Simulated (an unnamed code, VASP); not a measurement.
**Two plane-wave programs on Al**

```xyz
16
Lattice="5.7276 0.0000 0.0000 0.0000 5.7276 0.0000 0.0000 0.0000 22.5750" Properties=species:S:1:pos:R:3 pbc="T T T"
Al    1.4319    1.4319    2.5000
Al    4.2957    1.4319    2.5000
Al    1.4319    4.2957    2.5000
Al    4.2957    4.2957    2.5000
Al    0.0000    0.0000    4.5250
Al    2.8638    0.0000    4.5250
Al    0.0000    2.8638    4.5250
Al    2.8638    2.8638    4.5250
Al    1.4319    1.4317    6.4793
Al    4.2942    1.4322    6.4784
Al    1.4320    4.2959    6.4794
Al    4.2947    4.2950    6.4791
Al   -0.0016    0.0023    8.4851
Al    2.8643   -0.0020    8.4877
Al   -0.0020    2.8652    8.4854
Al    2.8618    2.8615    8.4884
```

Alike in both runs: task single point; functional PBE; dispersion D3(BJ); k mesh 6 × 6 × 1; occupations methfessel-paxton of order 1, width 0.1 eV; no spin polarisation.

|  | VASP | unnamed code |
| --- | --- | --- |
| version | VASP 6.6.1 | unnamed code |
| potentials or method | VASP PAW PBE potentials, release 64 (Al) | scalar-relativistic, plane waves, PAW |
| plane-wave cutoff (eV) | 400 | 550 |
| valence electrons in the cell | 48 | 48 |

```csv
,VASP,unnamed code,unnamed code less VASP
rms of the force components (eV/Å),0.015,0.015,-0.0001
```

Atom by atom the forces differ by 0.001 eV/Å (rms over components).

Run times:

- unnamed code: 7.4 s of wall time on 1 NVIDIA H100 GPU, with 2 threads of an AMD EPYC 7R13 (Zen 3).

Each run was timed once on a shared host, so it is rough. A run may also have computed things that aren't shown. The unnamed code was a development build. These times show the scale of the cost.
